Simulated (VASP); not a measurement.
**Ru: single point with LDA**

Crystal: Ru.

```
Ru
1.0
     2.67353    0.00000    0.00000
    -1.33677    2.31535    0.00000
     0.00000    0.00000    4.22728
Ru
2
Cartesian
  0.0000 1.5436 3.1705
  1.3368 0.7718 1.0568
```

```
Program                 : VASP 6.6.1
Task                    : single point
Functional              : LDA
Potentials or basis     : VASP PAW LDA potentials, release 64 (Ru_sv)
Cutoff                  : 420 eV
k mesh                  : 18 × 18 × 10
Occupations             : gaussian, width 0.05 eV
Spin                    : no spin polarisation
Dipole correction       : no
k mesh for the DOS      : 27 × 27 × 15
Occupations for the DOS : tetrahedron
Further INCAR settings  : ALGO = Normal; EDIFF = 1e-06
```

```
Valence electrons inside the program's atomic spheres : Ru 13.67
```

Levels at points of the mesh, in eV from the Fermi level:
| k point | band 13 | band 14 | band 15 | band 16 | band 17 | band 18 | band 19 | band 20 |
| --- | --- | --- | --- | --- | --- | --- | --- | --- |
| (0.00, 0.00, 0.00) | -2.58 | -2.05 | -2.05 | -1.50 | -1.50 | 1.25 | 1.25 | 1.33 |

Run time: 2.7 min on 1 thread of AMD EPYC 7R43 64-Core Processor (Zen 3) (shared host), peak memory 0.27 GiB.
